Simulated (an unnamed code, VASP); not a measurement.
# One calculation of Rb, two programs

Contents of INCAR:

```
ALGO     = Normal         # electronic algorithm
EDIFF    = 1E-6           # SCF threshold, eV
ENCUT    = 520            # plane-wave cutoff, eV
GGA      = PE             # functional
ISIF     = 2              # what is computed and relaxed
ISMEAR   = -1             # smearing method
LASPH    = T              # aspherical terms in the spheres
LCHARG   = F              # write CHGCAR
LREAL    = F              # projectors in reciprocal space
LWAVE    = F              # write WAVECAR
NBANDS   = 16             # bands
NELM     = 60             # most SCF steps
PREC     = Accurate       # precision mode
SIGMA    = 0.08           # smearing width, eV
```

File KPOINTS:

```
k-points
0
Gamma
  7 7 7
```

Contents of POSCAR:

```
Rb
1.0
    0.0000000000      5.1179964961      5.1179964961
    5.1179964961      0.0000000000      5.1179964961
    5.1179964961      5.1179964961      0.0000000000
Rb
2
Direct
   -0.1250000000     -0.1250000000     -0.1250000000
    0.1250000000      0.1250000000      0.1250000000
```

Input for the unnamed code:

```yaml
crystal:
  lattice:
    - [0.0, 5.1179964961, 5.1179964961]
    - [5.1179964961, 0.0, 5.1179964961]
    - [5.1179964961, 5.1179964961, 0.0]
  atoms:
    - { symbol: Rb, position: [-0.125, -0.125, -0.125] }
    - { symbol: Rb, position: [0.125, 0.125, 0.125] }
kpoints:
  mp_grid: { grid: [7, 7, 7] }
scf:
  occupations: { method: fermi_dirac, width: 0.08 }
hamiltonian:
  xc: pbe
  pseudopotentials: { kind: all_electron, lapw: { basis_error: 0.001 } }
output:
  forces: true
  stress: true
  eigenvalues: true
  populations: true
```

Change from the starting cell: volume scaled by 0.95, LAPW.

Alike in both runs: task single point; functional PBE; k mesh 7 × 7 × 7; occupations fermi-dirac, width 0.08 eV; no spin polarisation.

|  | VASP | unnamed code |
| --- | --- | --- |
| version | VASP 6.6.1 | unnamed code |
| potentials or method | VASP PAW PBE potentials, release 64 (Rb_sv), cutoff 520 eV | all-electron LAPW, scalar-relativistic |

|  | VASP | unnamed code | unnamed code less VASP |
| --- | --- | --- | --- |
| pressure (GPa) | 0.1 | 0.1 | 0.00 |

The unnamed code ran all-electron here, and VASP with PAW potentials.

Time and hardware:

|  | unnamed code | VASP |
| --- | --- | --- |
| wall time | 3.6 s | not given |
| run on | 1 thread | 1 core |
| processor | Arm Neoverse V1 | Intel Xeon 6975P-C (Granite Rapids) |
| launch command | `dft run input.yaml --threads 1 --pin off --max-ram 2048MiB --backend cpu --events-out ev --progress --plain --runs-dir out` | `mpirun -np 1 vasp_std > vasp.out` |

Each run was timed once on a host shared with other jobs, which can slow it. A time includes anything else that the run computed. The unnamed code was a development build.
